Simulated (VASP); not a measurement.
A run of VASP 6.6.1:

Contents of POSCAR:

```
BaZnSbF
1.0
    4.4496806020      0.0000000000      0.0000000000
    0.0000000000      4.4496806020      0.0000000000
    0.0000000000      0.0000000000      9.7786158972
Ba Zn Sb F
2 2 2 2
Direct
    0.0000000000      0.5000000000      0.3508063635
    0.5000000000      0.0000000000      0.6491936365
    0.5000000000      0.5000000000      0.0000000000
    0.0000000000      0.0000000000      0.0000000000
    0.5000000000      0.0000000000      0.1649823514
    0.0000000000      0.5000000000      0.8350176486
    0.5000000000      0.5000000000      0.5000000000
    0.0000000000      0.0000000000      0.5000000000
```

File INCAR.step1:

```
ALGO = Normal ; EDIFF = 1E-4
ENCUT = 520 ; GGA = PE
ISMEAR = -1 ; LASPH = T
LCHARG = F ; LREAL = F
LWAVE = T ; NBANDS = 44
NELM = 80 ; PREC = Accurate
SIGMA = 0.1
```

Contents of INCAR.step2:

```
ALGO = Normal ; EDIFF = 1E-6
ENCUT = 520 ; ISIF = 2
ISMEAR = -1 ; ISTART = 1
LASPH = T ; LCHARG = F
LMIXTAU = T ; LREAL = F
LWAVE = F ; METAGGA = R2SCAN
NBANDS = 44 ; NELM = 80
PREC = Accurate ; SIGMA = 0.1
```

File KPOINTS:

```
k-points
0
Gamma
  7 7 4
```

Potentials or basis: VASP PAW PBE potentials, release 64 (Ba_sv, Zn, Sb, F).

Command:

```sh
$ cat potpaw_PBE.64/Ba_sv/POTCAR potpaw_PBE.64/Zn/POTCAR potpaw_PBE.64/Sb/POTCAR potpaw_PBE.64/F/POTCAR > POTCAR
$ cp INCAR.step1 INCAR
$ mpirun -np 1 vasp_std > vasp.out
$ cp INCAR.step2 INCAR
$ mpirun -np 1 vasp_std > vasp.out
```

Hardware: 1 thread of Intel Xeon 8481C, on a shared host.

Estimate the wall time of this run.

Wall time 18 min on 1 thread of Intel Xeon 8481C (shared host), peak memory 0.52 GiB. Counts: k points 30.
